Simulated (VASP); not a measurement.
K17Br16 (a cell with a defect): single point with PBE

The system is K17Br16 (a cell with a defect).

```
K Br
1.0
    -6.69993   -6.69993    6.69993
     6.69993    6.69993    6.69993
    -6.69993    6.69993   -6.69993
K Br
17 16
Direct
  0.29208 0.54208 0.29208
  0.49871 0.50373 0.00000
  0.25373 0.74871 0.00000
  0.74627 0.49498 0.74627
  0.50129 0.75129 0.75502
  0.24498 0.99627 0.74627
  0.00000 0.50373 0.49871
  0.75502 0.75129 0.50129
  0.50129 0.00502 0.50129
  0.25373 0.25000 0.49871
  0.00000 0.74871 0.25373
  0.74627 0.99627 0.24498
  0.49871 0.25000 0.25373
  0.00000 0.95792 0.00000
  0.70792 0.25000 0.00000
  0.00000 0.25000 0.70792
  0.00000 0.25000 0.00000
  0.00000 0.50970 0.00000
  0.25406 0.50406 0.74625
  0.00000 0.74219 0.74594
  0.50781 0.50375 0.50781
  0.25375 0.75781 0.50781
  0.00000 0.99594 0.49219
  0.74625 0.50406 0.25406
  0.50781 0.75781 0.25375
  0.25406 0.99625 0.25406
  0.00000 0.25000 0.25970
  0.74594 0.74219 0.00000
  0.49219 0.99594 0.00000
  0.25970 0.25000 0.00000
  0.74030 0.99030 0.74030
  0.49219 0.25000 0.74594
  0.74594 0.25000 0.49219
```

This cell differs from its parent crystal: with an interstitial atom, then relaxed in part.

```
Program             : VASP 6.6.1
Task                : single point
Functional          : PBE
Potentials or basis : VASP PAW PBE potentials, release 64 (K_sv, Br)
Cutoff              : 520 eV
k mesh              : 2 × 2 × 2, shifted
Occupations         : gaussian, width 0.01 eV
Spin                : collinear spin
```

```yaml
Pressure: 1.1 GPa
Largest_force: 0.022 eV/Å
Net_moment: 0.50 μB per cell
Valence_electrons_inside_the_program's_atomic_spheres: K 7.56, 7.61 (each value once); Br 4.90
```

Forces in eV/Å, atoms in the order of the input:
```
K   -0.012  0.012  0.012
K    0.005  0.005  0.000
K   -0.005 -0.005  0.000
K    0.000 -0.005 -0.005
K   -0.005  0.005  0.000
K    0.005  0.000 -0.005
K    0.005  0.000  0.005
K   -0.005  0.000  0.005
K    0.000  0.005  0.005
K    0.000 -0.005  0.005
K   -0.005  0.000 -0.005
K    0.005 -0.005  0.000
K    0.000  0.005 -0.005
K   -0.012 -0.012 -0.012
K    0.012  0.012 -0.012
K    0.012 -0.012  0.012
K    0.000  0.000  0.000
Br   0.010  0.010  0.010
Br  -0.003  0.003 -0.004
Br   0.003  0.004  0.003
Br   0.004 -0.003 -0.003
Br   0.003 -0.004 -0.003
Br  -0.003  0.004 -0.003
Br  -0.003 -0.004  0.003
Br   0.003 -0.003 -0.004
Br   0.004  0.003  0.003
Br  -0.010  0.010 -0.010
Br   0.003  0.003  0.004
Br  -0.003 -0.003  0.004
Br  -0.010 -0.010  0.010
Br   0.010 -0.010 -0.010
Br  -0.004 -0.003  0.003
Br  -0.004  0.003 -0.003
```

Levels at points of the mesh, in eV from the Fermi level:
Spin up:
| k point | band 130 | band 131 | band 132 | band 133 | band 134 | band 135 |
| --- | --- | --- | --- | --- | --- | --- |
| (0.25, 0.25, 0.25) | -4.82 | -4.82 | -4.82 | 0.50 | 0.79 | 0.79 |
Spin down:
| k point | band 130 | band 131 | band 132 | band 133 | band 134 | band 135 |
| --- | --- | --- | --- | --- | --- | --- |
| (0.25, 0.25, 0.25) | -4.82 | -4.82 | -4.82 | 0.54 | 0.82 | 0.82 |

Run time: 11 min on 4 MPI ranks on Intel(R) Xeon(R) Platinum 8559C (Emerald Rapids), with other jobs on the host, peak memory 1.2 GiB a rank.

Caveat: the cell differs from its parent crystal (with an interstitial atom, then relaxed in part).
